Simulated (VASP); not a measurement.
HfSi11N16 (a cell with a defect):

```xyz
28
Lattice="7.6634 0.0000 0.0000 -3.8317 6.6367 0.0000 0.0000 0.0000 5.8523" Properties=species:S:1:pos:R:3 pbc="T T T"
Si   -1.3842    5.4576    2.1755
Si    2.1701    1.5209    0.7353
Si    4.0426    3.9041    0.7374
Si   -0.2991    2.7273    2.1443
Si    1.6092    5.0528    2.1859
Si    5.1703    1.1144    0.7363
Si   -1.3820    5.4595    5.1409
Si    4.1291    3.9720    3.6657
Si   -0.2972    2.7307    5.1673
Si    1.6106    5.0528    5.1264
Si    5.3427    1.1244    3.6629
N    -0.0051    4.4271    2.1636
N     3.7768    2.1696    0.7483
N     4.8502    4.4707    2.1693
N    -1.3953    6.4389    0.7331
N     2.4531    4.6102    0.7304
N     1.2351    2.0314    2.0232
N    -1.1970    2.2699    0.7291
N     5.3060    0.1582    2.2022
N    -0.0027    4.4293    5.1358
N     4.1050    2.2762    3.6866
N     4.8520    4.4757    5.1605
N    -1.4160    6.3001    3.6584
N     2.4385    4.5123    3.6562
N     1.2384    2.0409    5.2996
N    -0.9298    2.1591    3.6568
N     5.3037    0.1574    5.1191
Hf    2.2192    1.6432    3.6610
```

Base run:

| Quantity | Value |
| --- | --- |
| Program | VASP 6.6.1 |
| Functional | PBE |
| Potentials or basis | VASP PAW PBE potentials, release 64 (Si, N, Hf_pv) |
| Cutoff | 520 eV |
| k mesh | 1 × 1 × 1, shifted |
| Occupations | gaussian, width 0.01 eV |
| Spin | no spin polarisation |

Its results: band gap on the k mesh 4.43 eV; pressure 10.0 GPa; largest force 0.161 eV/Å.

Q: The run is repeated on the same cell with these changes: functional from PBE to r2SCAN; cutoff from 520 eV to 580 eV; occupations from gaussian, width 0.01 eV to fermi-dirac, width 0.01 eV. What comes out?

A: Band gap on the k mesh 4.94 eV; pressure 4.9 GPa; largest force 0.272 eV/Å.

Caveats: spin-orbit coupling is left out, which moves the levels of the heavy elements; the PAW data sets were made with another functional, which shifts forces and pressure a little (at least some runs).

A k mesh can miss the band edges.

Wall time of the runs with 28 atoms in the input: PBE single point, 4 min on one MPI rank of Intel Xeon (Emerald Rapids); r2SCAN single point, 7.7 min on one MPI rank of Intel Xeon 8481C. Launch command: `mpirun -np 1 vasp_std > vasp.out`. Each time covers all that its run computed. The hosts were shared, so the times are rough.
